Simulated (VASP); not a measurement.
Here is a VASP 6.6.1 calculation.

The input INCAR:

```
SYSTEM = AcH9C3
ALGO = Normal
EDIFF = 1E-6
ENCUT = 520
GGA = PE
GGA_COMPAT = .FALSE.
ISIF = 2
ISMEAR = 0
LASPH = .TRUE.
LCHARG = .TRUE.
LELF = .TRUE.
LMAXMIX = 6
LREAL = .FALSE.
LVHAR = .TRUE.
LWAVE = .FALSE.
NBANDS = 28
NELM = 200
NELMDL = -8
PREC = Accurate
SIGMA = 0.01
```

The input KPOINTS:

```
k-points
0
G
  1 1 1
  0 0 0
```

POSCAR

```
AcH9C3
1.0
   14.2000000000      0.0000000000      0.0000000000
    0.0000000000     14.4700000000      0.0000000000
    0.0000000000      0.0000000000     11.1100000000
Ac C H
1 3 9
Direct
    0.4646514100      0.5071859000      0.4050405000
    0.6213908500      0.5076143700      0.5171107100
    0.3859035200      0.6401803700      0.5171107100
    0.3866584500      0.3737643400      0.5171107100
    0.6830281700      0.5283994500      0.4609351900
    0.6195070400      0.5559972400      0.5951710200
    0.6376070400      0.4377560500      0.5541503200
    0.3367422500      0.6821707000      0.4609351900
    0.3441478900      0.6143877000      0.5951710200
    0.4394450700      0.6888908100      0.5541503200
    0.3741831000      0.3109882500      0.4609351900
    0.4302985900      0.3511734600      0.5951710200
    0.3169014100      0.3949122300      0.5541503200
```

Potentials or basis: VASP PAW PBE potentials, release 64 (Ac, C, H).

The run is started by

```console
$ cat potpaw_PBE.64/Ac/POTCAR potpaw_PBE.64/C/POTCAR potpaw_PBE.64/H/POTCAR > POTCAR
$ mpirun -np 1 vasp_gam > vasp.out
```

What does it give for the largest force?

0.341 eV/Å.

Estimate the gap between the frontier levels.

2.90 eV.

Forces on the atoms (eV/Å):
```
Ac  -0.004  0.000 -0.010
C    0.285 -0.011  0.186
C   -0.131  0.250  0.186
C   -0.151 -0.239  0.186
H   -0.243 -0.082  0.162
H    0.009 -0.185 -0.232
H   -0.054  0.275 -0.112
H    0.193 -0.170  0.162
H    0.156  0.100 -0.233
H   -0.211 -0.184 -0.113
H    0.050  0.253  0.162
H   -0.165  0.084 -0.232
H    0.266 -0.091 -0.113
```

Caveat: spin-orbit coupling is left out, which moves the levels of the heavy elements.

Time and hardware: the PBE single point behind this (13 atoms in its input) took 5.4 min on one MPI rank of Intel Xeon Platinum 8259CL (Skylake/Cascade Lake). The host was shared, so the time is rough.
